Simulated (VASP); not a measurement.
# VAsIO2 (Cmcm) in VASP: relaxation of the atoms with r2SCAN

Aim: the relaxation of the atoms of VAsIO2 with r2SCAN.

Everything below comes from runs of VASP 6.6.1. Logs are shortened: lines on timing, memory, paths and dates and some standing lists are left out, and cuts for length are marked.

### 1 The cell of the first run

Symmetry: Cmcm, No. 63, orthorhombic system. The conventional cell has a = 5.293 Å, b = 12.199 Å, c = 5.170 Å, α = 90.00°, β = 90.00°, γ = 90.00°. I (site symmetry m2m) has 5 V at 3.16 to 4.14 Å and 5 As at 3.37 to 4.02 Å and 8 O at 3.52 to 3.62 Å and 4 I at 3.70 Å within 4.2 Å. Within 2.7 Å of O (site symmetry 2) lie 2 As at 2.05 Å and 2 V at 2.19 Å and 4 O at 2.59 to 2.68 Å. Within 2.9 Å of V (site symmetry m2m) lie 4 O at 2.19 Å. Within 2.7 Å of As (site symmetry m2m) lie 4 O at 2.05 Å.

### 2 Relaxation of the atoms, r2SCAN

Contents of POSCAR:

```
VAsIO2
1.0
    5.2930470000      0.0000000000      0.0000000000
    2.6465230000     -6.0996720000      0.0000000000
    0.0000000000      0.0000000000     -5.1704620000
I O V As
2 4 2 2
Direct
    0.7445000000      0.5110000000      0.7500000000
    0.2555000000      0.4890000000      0.2500000000
    0.2470000000      0.0000000000      0.0000000000
    0.7530000000      0.0000000000      0.5000000000
    0.7530000000      0.0000000000      0.0000000000
    0.2470000000      0.0000000000      0.5000000000
    0.4050000000      0.1900000000      0.7500000000
    0.5950000000      0.8100000000      0.2500000000
    0.0739000000      0.8522000000      0.7500000000
    0.9261000000      0.1478000000      0.2500000000
```

Contents of INCAR.step1:

```
SYSTEM = VAsIO2
ALGO     = Normal         ! electronic algorithm
EDIFF    = 1E-4           ! SCF threshold, eV
ENCUT    = 520            ! plane-wave cutoff, eV
GGA      = PE             ! functional
ISMEAR   = 1              ! smearing method
KPAR     = 4            
LASPH    = .TRUE.         ! aspherical terms in the spheres
LCHARG   = .FALSE.        ! write CHGCAR
LREAL    = .FALSE.        ! projectors in reciprocal space
LWAVE    = .TRUE.         ! write WAVECAR
NELM     = 100            ! most SCF steps
PREC     = Accurate       ! precision mode
SIGMA    = 0.0174         ! smearing width, eV
```

Contents of INCAR.step2:

```
SYSTEM = VAsIO2
ALGO     = Normal         ! electronic algorithm
EDIFF    = 1E-7           ! SCF threshold, eV
EDIFFG   = -0.03          ! ionic threshold
ENCUT    = 520            ! plane-wave cutoff, eV
IBRION   = 2              ! ionic algorithm
ISIF     = 2              ! what is computed and relaxed
ISMEAR   = 1              ! smearing method
ISTART   = 1            
KPAR     = 4            
LASPH    = .TRUE.         ! aspherical terms in the spheres
LCHARG   = .FALSE.        ! write CHGCAR
LMIXTAU  = .TRUE.       
LREAL    = .FALSE.        ! projectors in reciprocal space
LWAVE    = .FALSE.        ! write WAVECAR
METAGGA  = R2SCAN         ! meta-GGA
NELM     = 100            ! most SCF steps
NSW      = 60             ! ionic steps
PREC     = Accurate       ! precision mode
SIGMA    = 0.0174         ! smearing width, eV
```

Contents of KPOINTS:

```
k-points
0
G
  5 5 4
  0 0 0
```

Potentials or basis: VASP PAW PBE potentials, release 64 (I, O, V_sv, As).

Launch:

```
$ cat potpaw_PBE.64/I/POTCAR potpaw_PBE.64/O/POTCAR potpaw_PBE.64/V_sv/POTCAR potpaw_PBE.64/As/POTCAR > POTCAR
$ cp INCAR.step1 INCAR
$ mpirun -np 4 vasp_std > vasp.out
$ cp INCAR.step2 INCAR
$ mpirun -np 4 vasp_std > vasp.out
```

OUTCAR:

```text
SYSTEM = VAsIO2
   EDIFF = 1E-7
   EDIFFG = -0.03
   ENCUT = 520
   IBRION = 2
   ISIF = 2
   ISMEAR = 1
   ISTART = 1
   LASPH = .TRUE.
   LREAL = .FALSE.
   METAGGA = R2SCAN
   NELM = 100
   NSW = 60
   PREC = Accurate

 ion  position               nearest neighbor table
   1  0.745  0.511  0.750-   8 3.16   8 3.16
   2  0.255  0.489  0.250-   7 3.16   7 3.16
   3  0.247  0.000  0.000-   9 2.05  10 2.05   7 2.19   8 2.19
   4  0.753  0.000  0.500-  10 2.05   9 2.05   8 2.19   7 2.19
   5  0.753  0.000  0.000-  10 2.05   9 2.05   8 2.19   7 2.19
   6  0.247  0.000  0.500-   9 2.05  10 2.05   7 2.19   8 2.19
   7  0.405  0.190  0.750-   3 2.19   6 2.19   5 2.19   4 2.19   2 3.16   2 3.16
   8  0.595  0.810  0.250-   4 2.19   5 2.19   3 2.19   6 2.19   1 3.16   1 3.16
   9  0.074  0.852  0.750-   3 2.05   6 2.05   5 2.05   4 2.05
  10  0.926  0.148  0.250-   4 2.05   5 2.05   3 2.05   6 2.05

  LATTYP: Found a base centered orthorhombic cell.
 ALAT       =     5.2930470000
 B/A-ratio  =     2.3047866380
 C/A-ratio  =     0.9768403719

  Lattice vectors:

 A1 = (   2.6465240000,   6.0996720000,   0.0000000000)
 A2 = (   2.6465230000,  -6.0996720000,   0.0000000000)
 A3 = (   0.0000000000,   0.0000000000,  -5.1704620000)

Analysis of symmetry for initial positions (statically):
=====================================================================
 Subroutine PRICEL returns:
 Original cell was already a primitive cell.

 Routine SETGRP: Setting up the symmetry group for a
 base centered orthorhombic supercell.

 Subroutine GETGRP returns: Found  8 space group operations
 (whereof  4 operations were pure point group operations)
 out of a pool of  8 trial point group operations.

The static configuration has the point symmetry C_2h.
 The point group associated with its full space group is D_2h.

Analysis of symmetry for dynamics (positions and initial velocities):
=====================================================================
 Subroutine PRICEL returns:
 Original cell was already a primitive cell.

 Routine SETGRP: Setting up the symmetry group for a
 base centered orthorhombic supercell.

 Subroutine GETGRP returns: Found  8 space group operations
 (whereof  4 operations were pure point group operations)
 out of a pool of  8 trial point group operations.

The dynamic configuration has the point symmetry C_2h.
 The point group associated with its full space group is D_2h.

 Subroutine INISYM returns: Found  8 space group operations
 (whereof  4 operations are pure point group operations),
 and found     1 'primitive' translations

----------------------------------------------------------------------------------------

                                     Primitive cell

  volume of cell :     166.9328

  direct lattice vectors                    reciprocal lattice vectors
     5.293047000  0.000000000  0.000000000     0.188927096  0.081971605  0.000000000
     2.646523000 -6.099672000  0.000000000     0.000000000 -0.163943242  0.000000000
     0.000000000  0.000000000 -5.170462000     0.000000000  0.000000000 -0.193406315

  length of vectors
     5.293047000  6.649066288  5.170462000     0.205943662  0.163943242  0.193406315

  position of ions in fractional coordinates (direct lattice)
     0.744500000  0.511000000  0.750000000
     0.255500000  0.489000000  0.250000000
     0.247000000  0.000000000  0.000000000
     0.753000000  0.000000000  0.500000000
     0.753000000  0.000000000  0.000000000
     0.247000000  0.000000000  0.500000000
     0.405000000  0.190000000  0.750000000
     0.595000000  0.810000000  0.250000000
     0.073900000  0.852200000  0.750000000
     0.926100000  0.147800000  0.250000000

  ion indices of the primitive-cell ions
   primitive index   ion index
                 1           1
                 2           2
                 3           3
                 4           4
                 5           5
                 6           6
                 7           7
                 8           8
                 9           9
                10          10

----------------------------------------------------------------------------------------

 KPOINTS: k-points

Automatic generation of k-mesh.
 Grid dimensions read from file:
 generate k-points for:    5    5    4

 Generating k-lattice:

  Cartesian coordinates                     Fractional coordinates (reciprocal lattice)
     0.037785419  0.016394321  0.000000000     0.200000000  0.000000000  0.000000000
     0.000000000 -0.032788648  0.000000000     0.000000000  0.200000000  0.000000000
     0.000000000  0.000000000 -0.048351579     0.000000000  0.000000000  0.250000000

  Length of vectors
     0.041188732  0.032788648  0.048351579

  Shift w.r.t. Gamma in fractional coordinates (k-lattice)
     0.000000000  0.000000000  0.000000000

 Subroutine IBZKPT returns following result:
 ===========================================

 Found     27 irreducible k-points:

 Following reciprocal coordinates:
            Coordinates               Weight
  0.000000  0.000000  0.000000      1.000000
  0.200000  0.000000  0.000000      4.000000
  0.400000  0.000000  0.000000      4.000000
  0.000000  0.200000  0.000000      2.000000
  0.400000  0.200000  0.000000      2.000000
 -0.400000  0.200000  0.000000      4.000000
[... 16 lines left out ...]
  0.400000  0.200000  0.500000      2.000000
 -0.400000  0.200000  0.500000      4.000000
 [... further k-points ...]
   k-points           NKPTS =     27   k-points in BZ     NKDIM =     27   number of bands    NBANDS=     44
   number of dos      NEDOS =    301   number of ions     NIONS =     10
   total plane-waves  NPLWV =  80000
   dimension x,y,z NGX =    40 NGY =   50 NGZ =   40
   dimension x,y,z NGXF=    80 NGYF=  100 NGZF=   80
   ions per type =               2   4   2   2
   NGX,Y,Z   is equivalent  to a cutoff of  12.56, 12.50, 12.86 a.u.
   NGXF,Y,Z  is equivalent  to a cutoff of  25.13, 25.00, 25.72 a.u.
 SYSTEM =  VAsIO2
   PREC   = accura    normal or accurate (medium, high low for compatibility)
   ISTART =      1    job   : 0-new  1-cont  2-samecut
   ICHARG =      0    charge: 1-file 2-atom 10-const
   ISPIN  =      1    spin polarized calculation?
   LNONCOLLINEAR =      F non collinear calculations
   LSORBIT =      F    spin-orbit coupling
   LASPH  =      T    aspherical Exc in radial PAW
   ENCUT  =  520.0 eV  38.22 Ry    6.18 a.u.   9.84 12.36  9.61*2*pi/ulx,y,z
   NELM   =    100;   NELMIN=  2; NELMDL=  0     # of ELM steps
   EDIFF  = 0.1E-06   stopping-criterion for ELM
   LREAL  =      F    real-space projection
   EDIFFG = -.3E-01   stopping-criterion for IOM
   NSW    =     60    number of steps for IOM
   IBRION =      2    ionic relax: 0-MD 1-quasi-New 2-CG
   NFREE  =      1    steps in history (QN), initial steepest desc. (CG)
   ISIF   =      2    stress and relaxation
   ISYM   =      2    0-nonsym 1-usesym 2-fastsym
   POTIM  = 0.5000    time-step for ionic-motion
   TEBEG  =    0.0;   TEEND  =   0.0 temperature during run
   PSTRESS=    0.0 pullay stress
   NELECT =      74.0000    total number of electrons
   NUPDOWN=      -1.0000    fix difference up-down
   EMIN   =  10.00;   EMAX   =-10.00  energy-range for DOS
   EFERMI =   0.00;   METHOD = LEGACY
   ISMEAR =     1;   SIGMA  =   0.02  broadening in eV -4-tet -1-fermi 0-gaus
   EFERMI_NEDOS =   21; number of points for ismear=-14 and -15
   IALGO  =     38    algorithm
   IMIX   =      4    mixing-type and parameters
     AMIX     =   0.40;   BMIX     =  1.00
     AMIX_MAG =   1.60;   BMIX_MAG =  1.00
  volume/ion in A,a.u.               =      16.69       112.65
  Fermi-wavevector in a.u.,A,eV,Ry     =   1.248259  2.358868 21.199942  1.558152
  Thomas-Fermi vector in A             =   2.382354
   LORBIT       =      0    0 simple, 1 ext, 2 COOP (PROOUT), +10 PAW based schemes
   METAGGA = R2SCAN    functional components
   LHFCALC =     F    Hartree Fock is set to
   AEXX    =    0.0000 exact exchange contribution
   IVDW    =     0    specifies the selected vdW correction
   LEPSILON=     F    determine dielectric tensor
   LRPA    =     F    only Hartree local field effects (RPA)
 conjugate gradient relaxation of ions
 non-spin polarized calculation
 Methfessel and Paxton  Order N= 1 SIGMA  =   0.02
  energy-cutoff  :      520.00
  volume of cell :      166.93
 maximum number of plane-waves:      4515
   NGX = 19   NGY = 25   NGZ = 19

--------------------------------------- Ionic step        1  -------------------------------------------

 number of electron      74.0000022 magnetization

 Free energy of the ion-electron system (eV)
  ---------------------------------------------------
  ext. energy  EPLUGINS =         0.00000000
  ---------------------------------------------------
  free energy    TOTEN  =      -137.72581546 eV

  energy without entropy =     -137.72541082  energy(sigma->0) =     -137.72568058

------------------------ aborting loop because EDIFF is reached ----------------------------------------

  FORCE on cell =-STRESS in cart. coord.  units (eV):
  Direction    XX          YY          ZZ          XY          YZ          ZX
  --------------------------------------------------------------------------------------
  -------------------------------------------------------------------------------------
  Total       -7.4347513     -5.1562376     -8.9571204     -0.0000004      0.0000000      0.0000000
  in kB      -71.3568132    -49.4882295    -85.9681168     -0.0000041      0.0000000      0.0000000
  external PRESSURE =     -68.9377198 kB  Pullay stress =       0.0000000 kB
[... 113 lines left out ...]
  FREE ENERGIE OF THE ION-ELECTRON SYSTEM (eV)
  ---------------------------------------------------
  free  energy   TOTEN  =      -137.9819416553 eV

  energy  without entropy=     -137.9813031818  energy(sigma->0) =     -137.98172883

[... ionic steps 4 to 10 ...]

--------------------------------------- Ionic step       11  -------------------------------------------

 number of electron      74.0000023 magnetization

------------------------ aborting loop because EDIFF is reached ----------------------------------------
[... 83 lines left out ...]
--------------------------------------- Ionic step       13  -------------------------------------------

 number of electron      74.0000024 magnetization

 Free energy of the ion-electron system (eV)
  ---------------------------------------------------
  ext. energy  EPLUGINS =         0.00000000
  ---------------------------------------------------
  free energy    TOTEN  =      -138.24926609 eV

  energy without entropy =     -138.24870031  energy(sigma->0) =     -138.24907749

 E-fermi :   7.3320     XC(G=0): -10.9412

 val. band max:        7.3307402845   @ k =  -0.4000   0.2000   0.0000
 cond. band min:       7.3320581486   @ k =  -0.4000   0.2000   0.2500
 fundamental gap:      0.0013178641
 Fermi energy:         7.3319968781

 k-point     1 :       0.0000    0.0000    0.0000
  band No.  band energies     occupation
      1     -60.3190      2.00000
      2     -60.3035      2.00000
      3     -33.3829      2.00000
      4     -33.3392      2.00000
      5     -33.0877      2.00000
      6     -32.9459      2.00000
[... 1117 lines left out ...]
     43       8.4346      0.00000
     44       8.4346      0.00000

 [... further k-points ...]
[... 5 lines left out ...]
  --------------------------------------------------------------------------------------
  -------------------------------------------------------------------------------------
  Total        3.4505998     -0.1986124     -9.2206824     -0.0000000      0.0000000      0.0000000
  in kB       33.1179607     -1.9062306    -88.4977161     -0.0000002      0.0000000      0.0000000
  external PRESSURE =     -19.0953287 kB  Pullay stress =       0.0000000 kB
[... 25 lines left out ...]
  FREE ENERGIE OF THE ION-ELECTRON SYSTEM (eV)
  ---------------------------------------------------
  free  energy   TOTEN  =      -138.2492660851 eV

  energy  without entropy=     -138.2487003131  energy(sigma->0) =     -138.24907749

 reached required accuracy - stopping structural energy minimisation
```

It took 21 min on 4 MPI ranks of AMD EPYC 9R45 (Zen 5), shared host; peak memory 0.42 GiB.

What came out:

```yaml
Free_energy: -138.2493 eV
Energy_gained_by_relaxing: 52.3 meV/atom
Ionic_steps: 13
Pressure_after_relaxing: -1.9 GPa
Largest_force_after_relaxing: 0.010 eV/Å
Band_gap_on_the_k_mesh: zero (bands 37 and 38 overlap by 0.41 eV)
```

Forces on the atoms (eV/Å):
```
I    0.000 -0.006  0.000
I    0.000  0.006  0.000
O   -0.004  0.000  0.000
O    0.004  0.000  0.000
O    0.004  0.000  0.000
O   -0.004  0.000  0.000
V    0.000 -0.010  0.000
V    0.000  0.010  0.000
As   0.000 -0.005  0.000
As   0.000  0.005  0.000
```

The path:
| step | energy change (eV) | largest force (eV/Å) | pressure (GPa) |
| --- | --- | --- | --- |
| 1 | 0.0000 | 1.4848 | -6.89 |
| 2 | -0.2082 | 0.9143 | -4.91 |
| 3 | -0.2561 | 0.9913 | -3.27 |
| 4 | -0.3777 | 0.6933 | -3.07 |
| 5 | -0.5132 | 0.1346 | -2.25 |
| 6 | -0.5161 | 0.1521 | -2.10 |
| 7 | -0.5162 | 0.1561 | -2.07 |
| 8 | -0.5215 | 0.0519 | -1.86 |
| 9 | -0.5215 | 0.0513 | -1.85 |
| 10 | -0.5220 | 0.0432 | -1.93 |
| 11 | -0.5222 | 0.0470 | -2.01 |
| 12 | -0.5227 | 0.0366 | -1.99 |
| 13 | -0.5235 | 0.0098 | -1.91 |

Final structure:
```
I O V As
1.0
     5.29305    0.00000    0.00000
     2.64652   -6.09967    0.00000
     0.00000    0.00000   -5.17046
I O V As
2 4 2 2
Direct
  0.73852 0.52295 0.75000
  0.26148 0.47705 0.25000
  0.23814 0.00000 0.00000
  0.76186 0.00000 0.50000
  0.76186 0.00000 0.00000
  0.23814 0.00000 0.50000
  0.43556 0.12887 0.75000
  0.56444 0.87113 0.25000
  0.08115 0.83770 0.75000
  0.91885 0.16230 0.25000
```

Caveat: the PAW data sets were made with another functional, which shifts forces and pressure a little; spin-orbit coupling is left out, which moves the levels of the heavy elements; the run has no spin polarisation; semilocal functionals often make such compounds metallic where correlation or magnetic order opens a gap, which also shifts bond lengths. With open d or f shells a metallic result of r2SCAN can be an artefact of self-interaction; +U or a hybrid may open a gap.
